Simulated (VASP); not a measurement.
# Al (Fm-3m) in VASP: single point with LDA

Aim: the single point of Al with LDA.

All numbers are computed with VASP 6.6.1; they aren't measurements. Logs are shortened: lines on timing, memory, paths and dates and some standing lists are left out, and cuts for length are marked.

### 1 The cell of the first run

Symmetry: Fm-3m, No. 225, cubic system. Conventional cell: a = 3.984 Å, b = 3.984 Å, c = 3.984 Å, α = 90.00°, β = 90.00°, γ = 90.00°. Al (site symmetry m-3m) has 12 Al at 2.82 Å within 3.7 Å.

### 2 Single point, LDA

INCAR reads:

```
SYSTEM = Al
ALGO     = Normal         ! electronic algorithm
EDIFF    = 1E-6           ! SCF threshold, eV
ENCUT    = 500            ! plane-wave cutoff, eV
GGA_COMPAT= .FALSE.      
ISIF     = 2              ! what is computed and relaxed
ISMEAR   = 0              ! smearing method
LASPH    = .TRUE.         ! aspherical terms in the spheres
LCHARG   = .FALSE.        ! write CHGCAR
LREAL    = .FALSE.        ! projectors in reciprocal space
LWAVE    = .FALSE.        ! write WAVECAR
NBANDS   = 8              ! bands
NELM     = 120            ! most SCF steps
PREC     = Accurate       ! precision mode
SIGMA    = 0.1            ! smearing width, eV
```

KPOINTS reads:

```
k-points
0
G
  18 18 18
  0 0 0
```

POSCAR reads:

```
Al
1.0
    0.0000000000      1.9917798322      1.9917798322
    1.9917798322      0.0000000000      1.9917798322
    1.9917798322      1.9917798322      0.0000000000
Al
1
Direct
    0.0000000000      0.0000000000      0.0000000000
```

Potentials or basis: VASP PAW LDA potentials, release 64 (Al).

On the command line:

```console
> cat potpaw_LDA.64/Al/POTCAR > POTCAR
> mpirun -np 1 vasp_std > vasp.out
```

OUTCAR:

```text
SYSTEM = Al
   EDIFF = 1E-6
   ENCUT = 500
   ISIF = 2
   ISMEAR = 0
   LASPH = .TRUE.
   LREAL = .FALSE.
   NELM = 120
   PREC = Accurate

 ion  position               nearest neighbor table
   1  0.000  0.000  0.000-

  LATTYP: Found a face centered cubic cell.
 ALAT       =     3.9835596644

  Lattice vectors:

 A1 = (   0.0000000000,   1.9917798322,   1.9917798322)
 A2 = (   1.9917798322,   0.0000000000,   1.9917798322)
 A3 = (   1.9917798322,   1.9917798322,   0.0000000000)

Analysis of symmetry for initial positions (statically):
=====================================================================
 Subroutine PRICEL returns:
 Original cell was already a primitive cell.

 Routine SETGRP: Setting up the symmetry group for a
 face centered cubic supercell.

 Subroutine GETGRP returns: Found 48 space group operations
 (whereof 48 operations were pure point group operations)
 out of a pool of 48 trial point group operations.

The static configuration has the point symmetry O_h .

Analysis of symmetry for dynamics (positions and initial velocities):
=====================================================================
 Subroutine PRICEL returns:
 Original cell was already a primitive cell.

 Routine SETGRP: Setting up the symmetry group for a
 face centered cubic supercell.

 Subroutine GETGRP returns: Found 48 space group operations
 (whereof 48 operations were pure point group operations)
 out of a pool of 48 trial point group operations.

The dynamic configuration has the point symmetry O_h .

 Subroutine INISYM returns: Found 48 space group operations
 (whereof 48 operations are pure point group operations),
 and found     1 'primitive' translations

----------------------------------------------------------------------------------------

                                     Primitive cell

  volume of cell :      15.8035

  direct lattice vectors                    reciprocal lattice vectors
     0.000000000  1.991779832  1.991779832    -0.251031762  0.251031762  0.251031762
     1.991779832  0.000000000  1.991779832     0.251031762 -0.251031762  0.251031762
     1.991779832  1.991779832  0.000000000     0.251031762  0.251031762 -0.251031762

  length of vectors
     2.816802052  2.816802052  2.816802052     0.434799765  0.434799765  0.434799765

  position of ions in fractional coordinates (direct lattice)
     0.000000000  0.000000000  0.000000000

[... 76 lines left out ...]
   LREAL  =      F    real-space projection
   EDIFFG = 0.1E-04   stopping-criterion for IOM
   NSW    =      0    number of steps for IOM
   IBRION =     -1    ionic relax: 0-MD 1-quasi-New 2-CG
   NFREE  =      0    steps in history (QN), initial steepest desc. (CG)
   ISIF   =      2    stress and relaxation
   ISYM   =      2    0-nonsym 1-usesym 2-fastsym
   POTIM  = 0.5000    time-step for ionic-motion
   TEBEG  =    0.0;   TEEND  =   0.0 temperature during run
   PSTRESS=    0.0 pullay stress
   NELECT =       3.0000    total number of electrons
   NUPDOWN=      -1.0000    fix difference up-down
   EMIN   =  10.00;   EMAX   =-10.00  energy-range for DOS
   EFERMI =   0.00;   METHOD = LEGACY
   ISMEAR =     0;   SIGMA  =   0.10  broadening in eV -4-tet -1-fermi 0-gaus
   EFERMI_NEDOS =   21; number of points for ismear=-14 and -15
   IALGO  =     38    algorithm
   IMIX   =      4    mixing-type and parameters
     AMIX     =   0.40;   BMIX     =  1.00
     AMIX_MAG =   1.60;   BMIX_MAG =  1.00
  volume/ion in A,a.u.               =      15.80       106.65
  Fermi-wavevector in a.u.,A,eV,Ry     =   0.940872  1.777990 12.044425  0.885240
  Thomas-Fermi vector in A             =   2.068327
   LORBIT       =      0    0 simple, 1 ext, 2 COOP (PROOUT), +10 PAW based schemes
   GGA     = CA    functional components
   LHFCALC =     F    Hartree Fock is set to
   AEXX    =    0.0000 exact exchange contribution
   IVDW    =     0    specifies the selected vdW correction
   LEPSILON=     F    determine dielectric tensor
   LRPA    =     F    only Hartree local field effects (RPA)
 non-spin polarized calculation
 Gauss-broadening in eV      SIGMA  =   0.10
  energy-cutoff  :      500.00
  volume of cell :       15.80
 maximum number of plane-waves:       412
 NGX is ok and might be reduce to    24

 number of electron       3.0000000 magnetization

 Free energy of the ion-electron system (eV)
  ---------------------------------------------------
  ext. energy  EPLUGINS =         0.00000000
  ---------------------------------------------------
  free energy    TOTEN  =        -4.19015827 eV

  energy without entropy =       -4.18717028  energy(sigma->0) =       -4.18866428

 E-fermi :   8.2376     XC(G=0): -10.5042

 val. band max:        8.2194555078   @ k =  -0.2778   0.2778   0.0556
 cond. band min:       8.2445441656   @ k =  -0.4444   0.3333   0.1111
 fundamental gap:      0.0250886578
 Fermi energy:         8.2375985276

 k-point     1 :       0.0000    0.0000    0.0000
  band No.  band energies     occupation
      1      -3.1542      2.00000
      2      21.0527      0.00000
      3      21.0527      0.00000
      4      21.0527      0.00000
      5      22.7083      0.00000
      6      22.7083      0.00000
      7      22.7083      0.00000
      8      25.1751      0.00000
[... 243 lines left out ...]
 k-point    24 :      -0.2222    0.0556    0.0000
  band No.  band energies     occupation
      1      -1.4704      2.00000
      2      12.1650      0.00000
      3      17.7278      0.00000
      4      20.6217      0.00000
      5      22.3911      0.00000
      6      23.5558      0.00000
      7      23.9371      0.00000
      8      26.1657      0.00000

 [... further k-points ...]

------------------------ aborting loop because EDIFF is reached ----------------------------------------

  FORCE on cell =-STRESS in cart. coord.  units (eV):
  Direction    XX          YY          ZZ          XY          YZ          ZX
  --------------------------------------------------------------------------------------
  -------------------------------------------------------------------------------------
  Total        0.0072405      0.0072405      0.0072405      0.0000000      0.0000000      0.0000000
  in kB        0.7340458      0.7340458      0.7340458      0.0000000      0.0000000      0.0000000
  external PRESSURE =       0.7340458 kB  Pullay stress =       0.0000000 kB

 VOLUME and BASIS-vectors are now :
 -----------------------------------------------------------------------------
  energy-cutoff  :      500.00
  volume of cell :       15.80
      direct lattice vectors                 reciprocal lattice vectors
     0.000000000  1.991779832  1.991779832    -0.251031762  0.251031762  0.251031762
     1.991779832  0.000000000  1.991779832     0.251031762 -0.251031762  0.251031762
     1.991779832  1.991779832  0.000000000     0.251031762  0.251031762 -0.251031762

 POSITION                                       TOTAL-FORCE (eV/Angst)
 -----------------------------------------------------------------------------------
      0.00000      0.00000      0.00000         0.000000      0.000000      0.000000
 -----------------------------------------------------------------------------------
    total drift:                               -0.000000     -0.000000      0.000000

  FREE ENERGIE OF THE ION-ELECTRON SYSTEM (eV)
  ---------------------------------------------------
  free  energy   TOTEN  =        -4.1901582745 eV

  energy  without entropy=       -4.1871702801  energy(sigma->0) =       -4.18866428
```

OSZICAR:

```text
N       E                     dE             d eps       ncg     rms          rms(c)
DAV:   1    -0.280334268519E+01   -0.28033E+01   -0.88028E+02  3160   0.197E+02
DAV:   2    -0.421370178604E+01   -0.14104E+01   -0.13831E+01  4320   0.189E+01
DAV:   3    -0.421998117367E+01   -0.62794E-02   -0.62646E-02  3968   0.140E+00
DAV:   4    -0.421999130017E+01   -0.10126E-04   -0.10126E-04  4952   0.514E-02
DAV:   5    -0.421999131259E+01   -0.12418E-07   -0.13166E-07  3992   0.902E-04    0.144E+00
DAV:   6    -0.420190328384E+01    0.18088E-01   -0.23622E-03  4152   0.193E-01    0.810E-01
DAV:   7    -0.419018284939E+01    0.11720E-01   -0.59237E-03  4008   0.301E-01    0.168E-01
DAV:   8    -0.419015850578E+01    0.24344E-04   -0.18565E-05  4656   0.277E-02    0.148E-02
DAV:   9    -0.419015827450E+01    0.23128E-06   -0.13674E-07  4128   0.179E-03
   1 F= -.41901583E+01 E0= -.41886643E+01  d E =-.298799E-02
```

Run time: 7.4 s. Hardware: 1 thread of Intel Xeon 8481C, shared host; peak memory 0.13 GiB.

Results:

- Free energy: -4.1902 eV
- Pressure: 0.1 GPa
- Band gap on the k mesh: zero (an odd number of electrons rules out a gap without spin polarisation)

The gap in the log of VASP goes by the Fermi energy; the results here count the filled bands.